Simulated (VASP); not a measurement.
Crystal: Be3Te4.

```
CELL_PARAMETERS angstrom
5.31126 0.00000 0.00000
0.00000 5.31126 0.00000
0.00000 0.00000 5.49723
ATOMIC_POSITIONS crystal
Be 0.00000 0.00000 0.00000
Be 0.00000 0.00000 0.50000
Be 0.50000 0.50000 0.00000
Te 0.25549 0.25549 0.25972
Te 0.74451 0.74451 0.25972
Te 0.74451 0.25549 0.74028
Te 0.25549 0.74451 0.74028
```

The cell was generated, and may not be a known phase.

- Program: VASP 6.6.1
- Task: relaxation of cell and atoms
- Functional: PBE
- Potentials or basis: VASP PAW PBE potentials, release 64 (Be, Te)
- Cutoff: 600 eV
- k mesh: 3 × 3 × 3
- Occupations: gaussian, width 0.2 eV
- Spin: no spin polarisation

At the start: pressure 6.2 GPa; volume 22.15 Å³/atom.

Q: Where does the relaxation end?

A: Over 13 steps the energy falls by 84.2 meV/atom and the volume is 25.44 Å³/atom (+14.8 %); space group P-42m (No. 111, to 0.1 Å) before and after.

The path:
```tsv
step	energy change (eV)	largest force (eV/Å)	pressure (GPa)	volume (Å³)
1	0.0000	0.1015	6.20	155.07
2	-0.3219	0.4621	-0.88	175.09
3	-0.3272	0.4097	-0.20	172.55
4	-0.3815	0.3399	-0.18	173.28
5	-0.4967	0.2808	0.04	175.27
6	-0.5016	0.7143	0.68	178.37
7	-0.5496	0.3660	0.30	176.74
8	-0.5524	0.4507	0.40	177.26
9	-0.5780	0.1372	-0.53	180.60
10	-0.5796	0.1932	-0.36	179.96
11	-0.5883	0.0898	0.09	177.82
12	-0.5885	0.0816	0.18	177.43
13	-0.5897	0.0386	-0.10	178.05
```

Final structure:
```
CELL_PARAMETERS angstrom
5.25107 0.00000 0.00000
0.00000 5.25107 0.00000
0.00000 0.00000 6.45706
ATOMIC_POSITIONS crystal
Be 0.00000 0.00000 0.00000
Be 0.00000 0.00000 0.50000
Be 0.50000 0.50000 0.00000
Te 0.24545 0.24545 0.23942
Te 0.75455 0.75455 0.23942
Te 0.75455 0.24545 0.76058
Te 0.24545 0.75455 0.76058
```

Caveat: the k points lie up to 0.40 Å⁻¹ apart in the final cell, too coarse for converged energies and pressures of a metal; a cell axis changed by over 15 % at a fixed basis, so the end point is rough; the relaxation stopped at a loose force limit of 0.08 eV/Å, so its end isn't a converged minimum.

Run time: the PBE cell relaxation behind this (7 atoms in its input) took 3.2 min (wall time) on one MPI rank of Intel Xeon (Emerald Rapids). The command was `mpirun -np 1 vasp_std > vasp.out`. The host was shared with other jobs.
